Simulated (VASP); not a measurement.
# Ga3Se (P1) in VASP: single point with PBE

Aim: the single point of Ga3Se with PBE.

Program: VASP 6.6.1. These are calculated values, not measurements. Logs are shortened: lines on timing, memory, paths and dates and some standing lists are left out, and cuts for length are marked.

## Step 1: The cell of the first run

The typed cell holds 4 atoms: a = 4.443 Å, b = 4.442 Å, c = 4.442 Å, α = 84.80°, β = 95.22°, γ = 84.79°.

## Step 2: Single point, PBE

INCAR reads:

```
SYSTEM = Ga3Se
PREC = Accurate ; ENCUT = 520
EDIFF = 1E-6 ; ISMEAR = 0
SIGMA = 0.1 ; LREAL = .False.
LASPH = .True. ; NELM = 100
ALGO = Normal ; ISIF = 2
LWAVE = .False. ; LCHARG = .True.
GGA = PE ; LELF = .True.
LVHAR = .True. ; NBANDS = 30
```

KPOINTS reads:

```
regular mesh
0
Gamma
  6 6 6
  0 0 0
```

POSCAR reads:

```
Ga3Se
1.0
    4.4335650355      0.2070116150     -0.2072120603
    0.2070116150      4.4328083477      0.2067404370
   -0.2072120603      0.2067404370      4.4318843639
Ga Se
3 1
Direct
    0.0670956922      0.5046856362      0.5310654509
    0.5114127511     -0.0509029740      0.5310230403
    0.5116654095      0.5045752183      0.0866677904
   -0.0678098954      0.0838898160     -0.0483814593
```

Potentials or basis: VASP PAW PBE potentials, release 64 (Ga_d, Se).

Started as:

```bash
> cat potpaw_PBE.64/Ga_d/POTCAR potpaw_PBE.64/Se/POTCAR > POTCAR
> mpirun -np 1 vasp_std > vasp.out
```

OUTCAR:

```text
SYSTEM = Ga3Se
   PREC = Accurate
   ENCUT = 520
   EDIFF = 1E-6
   ISMEAR = 0
   LREAL = .False.
   LASPH = .True.
   NELM = 100
   ISIF = 2
   GGA = PE

 ion  position               nearest neighbor table
   1  0.067  0.505  0.531-   4 2.67   2 2.92   3 2.92
   2  0.511  0.949  0.531-   4 2.67   3 2.92   1 2.92
   3  0.512  0.505  0.087-   4 2.67   2 2.92   1 2.92
   4  0.932  0.084  0.952-   2 2.67   1 2.67   3 2.67

  LATTYP: Found a triclinic cell.
 ALAT       =     4.4415399876
 B/A-ratio  =     1.4771136843
 C/A-ratio  =     1.0003804188
 COS(alpha) =     0.0000558207
 COS(beta)  =     0.0909171612
 COS(gamma) =     0.7384177213

  Lattice vectors:

 A1 = (  -0.2072120603,   0.2067404370,   4.4318843639)
 A2 = (  -0.0002004453,   4.6395487847,   4.6386248009)
 A3 = (  -4.4335650355,  -0.2070116150,   0.2072120603)

Analysis of symmetry for initial positions (statically):
=====================================================================
 Subroutine PRICEL returns:
 Original cell was already a primitive cell.

 Routine SETGRP: Setting up the symmetry group for a
 triclinic supercell.

 Subroutine GETGRP returns: Found  1 space group operations
 (whereof  1 operations were pure point group operations)
 out of a pool of  2 trial point group operations.

The static configuration has the point symmetry C_1 .

Analysis of symmetry for dynamics (positions and initial velocities):
=====================================================================
 Subroutine PRICEL returns:
 Original cell was already a primitive cell.

 Routine SETGRP: Setting up the symmetry group for a
 triclinic supercell.

 Subroutine GETGRP returns: Found  1 space group operations
 (whereof  1 operations were pure point group operations)
 out of a pool of  2 trial point group operations.

The dynamic configuration has the point symmetry C_1 .

 Subroutine INISYM returns: Found  1 space group operations
 (whereof  1 operations are pure point group operations),
 and found     1 'primitive' translations

----------------------------------------------------------------------------------------

                                     Primitive cell

  volume of cell :      86.5130

  direct lattice vectors                    reciprocal lattice vectors
     4.433565036  0.207011615 -0.207212060     0.226589741 -0.011099961  0.011111964
     0.207011615  4.432808348  0.206740437    -0.011099961  0.226626248 -0.011090735
    -0.207212060  0.206740437  4.431884364     0.011111964 -0.011090735  0.226674560

  length of vectors
     4.443229633  4.442452618  4.441539988     0.227133431  0.227168814  0.227217596

  position of ions in fractional coordinates (direct lattice)
     0.067095692  0.504685636  0.531065451
     0.511412751  0.949097026  0.531023040
     0.511665409  0.504575218  0.086667790
     0.932190105  0.083889816  0.951618541

  ion indices of the primitive-cell ions
   primitive index   ion index
                 1           1
                 2           2
                 3           3
                 4           4

----------------------------------------------------------------------------------------

 KPOINTS: regular mesh

Automatic generation of k-mesh.
 Grid dimensions read from file:
 generate k-points for:    6    6    6

 Generating k-lattice:

  Cartesian coordinates                     Fractional coordinates (reciprocal lattice)
     0.037764957 -0.001849994  0.001851994     0.166666667  0.000000000 -0.000000000
    -0.001849994  0.037771041 -0.001848456     0.000000000  0.166666667 -0.000000000
     0.001851994 -0.001848456  0.037779093    -0.000000000 -0.000000000  0.166666667

  Length of vectors
     0.037855572  0.037861469  0.037869599

  Shift w.r.t. Gamma in fractional coordinates (k-lattice)
     0.000000000  0.000000000  0.000000000

 Subroutine IBZKPT returns following result:
 ===========================================

 Found    112 irreducible k-points:

 Following reciprocal coordinates:
            Coordinates               Weight
  0.000000  0.000000  0.000000      1.000000
  0.166667  0.000000  0.000000      2.000000
  0.333333  0.000000  0.000000      2.000000
  0.500000  0.000000  0.000000      1.000000
  0.000000  0.166667  0.000000      2.000000
  0.166667  0.166667  0.000000      2.000000
[... 16 lines left out ...]
  0.333333  0.000000  0.166667      2.000000
  0.500000  0.000000  0.166667      2.000000
 [... further k-points ...]
   k-points           NKPTS =    112   k-points in BZ     NKDIM =    112   number of bands    NBANDS=     30
   number of dos      NEDOS =    301   number of ions     NIONS =      4
   total plane-waves  NPLWV =  46656
   dimension x,y,z NGX =    36 NGY =   36 NGZ =   36
   dimension x,y,z NGXF=    72 NGYF=   72 NGZF=   72
   ions per type =               3   1
   NGX,Y,Z   is equivalent  to a cutoff of  13.47, 13.47, 13.47 a.u.
   NGXF,Y,Z  is equivalent  to a cutoff of  26.94, 26.94, 26.95 a.u.
 SYSTEM =  Ga3Se
   PREC   = accura    normal or accurate (medium, high low for compatibility)
   ISTART =      0    job   : 0-new  1-cont  2-samecut
   ICHARG =      2    charge: 1-file 2-atom 10-const
   ISPIN  =      1    spin polarized calculation?
   LNONCOLLINEAR =      F non collinear calculations
   LSORBIT =      F    spin-orbit coupling
   LASPH  =      T    aspherical Exc in radial PAW
   ENCUT  =  520.0 eV  38.22 Ry    6.18 a.u.   8.26  8.26  8.26*2*pi/ulx,y,z
   NELM   =    100;   NELMIN=  2; NELMDL= -5     # of ELM steps
   EDIFF  = 0.1E-05   stopping-criterion for ELM
   LREAL  =      F    real-space projection
   EDIFFG = 0.1E-04   stopping-criterion for IOM
   NSW    =      0    number of steps for IOM
   IBRION =     -1    ionic relax: 0-MD 1-quasi-New 2-CG
   NFREE  =      0    steps in history (QN), initial steepest desc. (CG)
   ISIF   =      2    stress and relaxation
   ISYM   =      2    0-nonsym 1-usesym 2-fastsym
   POTIM  = 0.5000    time-step for ionic-motion
   TEBEG  =    0.0;   TEEND  =   0.0 temperature during run
   PSTRESS=    0.0 pullay stress
   NELECT =      45.0000    total number of electrons
   NUPDOWN=      -1.0000    fix difference up-down
   EMIN   =  10.00;   EMAX   =-10.00  energy-range for DOS
   EFERMI =   0.00;   METHOD = LEGACY
   ISMEAR =     0;   SIGMA  =   0.10  broadening in eV -4-tet -1-fermi 0-gaus
   EFERMI_NEDOS =   21; number of points for ismear=-14 and -15
   IALGO  =     38    algorithm
   IMIX   =      4    mixing-type and parameters
     AMIX     =   0.40;   BMIX     =  1.00
     AMIX_MAG =   1.60;   BMIX_MAG =  1.00
  volume/ion in A,a.u.               =      21.63       145.95
  Fermi-wavevector in a.u.,A,eV,Ry     =   1.316594  2.488002 23.584613  1.733420
  Thomas-Fermi vector in A             =   2.446695
   LORBIT       =      0    0 simple, 1 ext, 2 COOP (PROOUT), +10 PAW based schemes
   GGA     = PE    functional components
   LHFCALC =     F    Hartree Fock is set to
   AEXX    =    0.0000 exact exchange contribution
   IVDW    =     0    specifies the selected vdW correction
   LEPSILON=     F    determine dielectric tensor
   LRPA    =     F    only Hartree local field effects (RPA)
 non-spin polarized calculation
 Gauss-broadening in eV      SIGMA  =   0.10
  energy-cutoff  :      520.00
  volume of cell :       86.51
 maximum number of plane-waves:      2344
 NGX is ok and might be reduce to    36
   NGX = 17   NGY = 17   NGZ = 17

 number of electron      45.0000005 magnetization

 Free energy of the ion-electron system (eV)
  ---------------------------------------------------
  ext. energy  EPLUGINS =         0.00000000
  ---------------------------------------------------
  free energy    TOTEN  =       -12.55561876 eV

  energy without entropy =      -12.55299680  energy(sigma->0) =      -12.55430778

 E-fermi :   4.6410     XC(G=0): -10.2390

 val. band max:        4.5742941482   @ k =   0.3333   0.3333   0.0000
 cond. band min:       4.7614117119   @ k =   0.0000   0.5000   0.1667
 fundamental gap:      0.1871175637
 Fermi energy:         4.6410417628

 k-point     1 :       0.0000    0.0000    0.0000
  band No.  band energies     occupation
      1     -10.4644      2.00000
      2     -10.4137      2.00000
      3     -10.4135      2.00000
      4     -10.3978      2.00000
      5     -10.3507      2.00000
      6     -10.3502      2.00000
[... 22 lines left out ...]
     29       9.9866      0.00000
     30      11.3273      0.00000

 k-point     2 :       0.1667    0.0000    0.0000
  band No.  band energies     occupation
      1     -10.4548      2.00000
      2     -10.4085      2.00000
      3     -10.4004      2.00000
      4     -10.3836      2.00000
      5     -10.3466      2.00000
      6     -10.3406      2.00000
[... 22 lines left out ...]
     29      10.3790      0.00000
     30      11.4995      0.00000

 k-point     3 :       0.3333    0.0000    0.0000
  band No.  band energies     occupation
      1     -10.4279      2.00000
      2     -10.3971      2.00000
      3     -10.3667      2.00000
      4     -10.3605      2.00000
      5     -10.3329      2.00000
      6     -10.3158      2.00000
[... 22 lines left out ...]
     29      10.5552      0.00000
     30      10.7963      0.00000

 k-point     4 :       0.5000    0.0000    0.0000
  band No.  band energies     occupation
      1     -10.4085      2.00000
      2     -10.3871      2.00000
      3     -10.3549      2.00000
      4     -10.3421      2.00000
      5     -10.3273      2.00000
      6     -10.3010      2.00000
[... 616 lines left out ...]
     29      10.1871      0.00000
     30      10.8616      0.00000

 k-point    23 :       0.3333    0.0000    0.1667
  band No.  band energies     occupation
      1     -10.4286      2.00000
      2     -10.3832      2.00000
      3     -10.3655      2.00000
      4     -10.3459      2.00000
      5     -10.3313      2.00000
      6     -10.3084      2.00000
[... 22 lines left out ...]
     29       9.1717      0.00000
     30      11.6581      0.00000

 k-point    24 :       0.5000    0.0000    0.1667
  band No.  band energies     occupation
      1     -10.4032      2.00000
      2     -10.3840      2.00000
      3     -10.3536      2.00000
      4     -10.3382      2.00000
      5     -10.3237      2.00000
      6     -10.3138      2.00000
[... 22 lines left out ...]
     29       9.8608      0.00000
     30      10.9499      0.00000

 [... further k-points ...]

------------------------ aborting loop because EDIFF is reached ----------------------------------------

  FORCE on cell =-STRESS in cart. coord.  units (eV):
  Direction    XX          YY          ZZ          XY          YZ          ZX
  --------------------------------------------------------------------------------------
  -------------------------------------------------------------------------------------
  Total        0.0283279      0.0299393      0.0301874      0.0038437      0.0040289     -0.0023656
  in kB        0.5246191      0.5544604      0.5590552      0.0711837      0.0746133     -0.0438091
  external PRESSURE =       0.5460449 kB  Pullay stress =       0.0000000 kB

 VOLUME and BASIS-vectors are now :
 -----------------------------------------------------------------------------
  energy-cutoff  :      520.00
  volume of cell :       86.51
      direct lattice vectors                 reciprocal lattice vectors
     4.433565036  0.207011615 -0.207212060     0.226589741 -0.011099961  0.011111964
     0.207011615  4.432808348  0.206740437    -0.011099961  0.226626248 -0.011090735
    -0.207212060  0.206740437  4.431884364     0.011111964 -0.011090735  0.226674560

 POSITION                                       TOTAL-FORCE (eV/Angst)
 -----------------------------------------------------------------------------------
      0.29191      2.36086      2.44406         0.000811      0.005215     -0.005330
      2.35382      4.42282      2.44368        -0.005135     -0.000816     -0.005222
      2.35500      2.36052      0.38239        -0.005693      0.005407      0.001095
      3.95310      0.76158      4.04165         0.010016     -0.009806      0.009457
 -----------------------------------------------------------------------------------
    total drift:                               -0.000738      0.000750      0.001755

  FREE ENERGIE OF THE ION-ELECTRON SYSTEM (eV)
  ---------------------------------------------------
  free  energy   TOTEN  =       -12.5556187556 eV

  energy  without entropy=      -12.5529967984  energy(sigma->0) =      -12.55430778
```

It took 1.9 min on 1 thread of Intel Xeon 6975P-C (Granite Rapids), shared host; peak memory 0.37 GiB.

Results:

| Item | Value |
| --- | --- |
| Free energy | -12.5556 eV |
| Pressure | 0.1 GPa |
| Largest force | 0.017 eV/Å |
| Band gap on the k mesh | zero (an odd number of electrons rules out a gap without spin polarisation) |

Forces in eV/Å, atoms in the order of the input:
```
Ga   0.001  0.005 -0.005
Ga  -0.005 -0.001 -0.005
Ga  -0.006  0.005  0.001
Se   0.010 -0.010  0.009
```

Levels at points of the mesh, in eV from the Fermi level:
```tsv
k point	band 20	band 21	band 22	band 23	band 24	band 25	band 26	band 27
(0.00, 0.00, 0.00)	-3.74	-1.97	-1.97	0.50	0.50	2.73	3.35	5.01
(0.50, 0.00, 0.00)	-3.12	-2.01	-1.24	-0.54	1.12	1.85	3.54	3.65
(0.00, 0.50, 0.00)	-3.12	-2.01	-1.24	-0.54	1.12	1.85	3.53	3.65
(0.50, 0.50, 0.00)	-2.82	-0.80	-0.75	-0.55	0.70	1.31	2.18	3.67
(0.00, 0.00, 0.50)	-3.12	-2.01	-1.24	-0.54	1.12	1.84	3.54	3.65
(0.50, 0.00, 0.50)	-2.82	-0.80	-0.75	-0.55	0.70	1.31	2.18	3.67
(0.00, 0.50, 0.50)	-2.82	-0.80	-0.75	-0.55	0.70	1.31	2.18	3.67
(0.50, 0.50, 0.50)	-4.65	-4.65	-4.54	-2.69	3.46	3.46	5.29	7.84
```
